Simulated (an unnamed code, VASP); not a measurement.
# Two plane-wave programs on Ge3PdRu

```
Ge Ru Pd
1.0
     4.95804    0.00000    0.00000
     0.00000    4.95804    0.00000
     0.00000    0.00000    4.77180
Ge Ru Pd
3 1 1
Direct
  0.00000 0.00000 0.50000
  0.00000 0.50000 0.00000
  0.50000 0.00000 0.00000
  0.00000 0.00000 0.00000
  0.50000 0.50000 0.00000
```

Alike in both runs: task single point; functional PBE; k mesh 4 × 4 × 4; occupations gaussian, width 0.1 eV; collinear spin.

```csv
,VASP,unnamed code
version,VASP 6.6.1,unnamed code
potentials or method,"VASP PAW PBE potentials, release 64 (Ge_d, Ru_pv, Pd)","scalar-relativistic, plane waves, PAW"
plane-wave cutoff (eV),520,420
valence electrons in the cell,66,76
```

```csv
,VASP,unnamed code,unnamed code less VASP
gap on the k mesh at the Fermi level (eV),none,none,-
pressure (GPa),0.1,0.0,-0.08
"traceless stress, the component that is largest in VASP (GPa)",-0.10,-0.05,+0.050
net moment per atom (μB),0.00,0.00,0.000
```

A gap of «none» marks a metal or a gap that the smearing closes. VASP's potentials hold 66 valence electrons a cell and the unnamed code's 76, so a difference there can come from the potentials and not from the codes. The unnamed code's warnings: seeded moment not kept.

Run times:

|  | VASP | unnamed code |
| --- | --- | --- |
| wall time | not given | 21 s |
| run on | 1 core | 1 thread |
| processor | Intel Xeon Platinum 8259CL (Skylake/Cascade Lake) | Intel Xeon Platinum 8259CL (Skylake/Cascade Lake) |
| launch command | `mpirun -np 1 vasp_std > vasp.out` | `dft run input.yaml --threads 1 --pin off --max-ram 2560MiB --backend cpu --events-out ev --progress --plain --runs-dir out` |

Each run was timed once on a host shared with other jobs, which can slow it. A run may also have computed things that aren't shown. The unnamed code was a development build. These times show the scale of the cost.
